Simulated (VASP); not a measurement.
Wanted: the native input for a VASP 6.6.1 run.

* Task: single point
* Functional: PBEsol
* Potentials or basis: VASP PAW PBE potentials, release 64 (Co, Al)
* Cutoff: 600 eV
* k mesh: 15 × 15 × 15
* Occupations: fermi-dirac, width 0.05 eV
* Spin: no spin polarisation
* Dipole correction: no
* Further INCAR settings: ALGO = Normal; EDIFF = 1e-06; NBANDS = 13

The structure of AlCo (rocksalt type) lies in POSCAR:

```
AlCo
1.0
    0.0000000000      2.1967833811      2.1967833811
    2.1967833811      0.0000000000      2.1967833811
    2.1967833811      2.1967833811      0.0000000000
Co Al
1 1
Direct
    0.0000000000      0.0000000000      0.0000000000
    0.5000000000      0.5000000000      0.5000000000
```

These files were run (other wordings do the same):

INCAR

```
SYSTEM = AlCo
  ALGO = Normal
  EDIFF = 1E-6
  ENCUT = 600
  GGA = PS
  GGA_COMPAT = .False.
  ISIF = 2
  ISMEAR = -1
  LASPH = .True.
  LCHARG = .False.
  LREAL = .False.
  LWAVE = .False.
  NBANDS = 13
  NELM = 120
  PREC = Accurate
  SIGMA = 0.05
```

KPOINTS

```
k-points
0
Gamma
  15 15 15
  0 0 0
```

Potentials or basis: VASP PAW PBE potentials, release 64 (Co, Al).

Run with:

```console
$ cat potpaw_PBE.64/Co/POTCAR potpaw_PBE.64/Al/POTCAR > POTCAR
$ mpirun -np 1 vasp_std > vasp.out
```

Results of the run:

The pressure is 46.8 GPa and the band gap on the k mesh is zero (bands 6 and 7 overlap by 0.12 eV).

Caveat: the cell stands under pressure; the PAW data sets were made with another functional, which shifts forces and pressure a little; the run has no spin polarisation.

It used 49 s of CPU time on 1 thread of Intel Xeon 8481C, on a shared host.
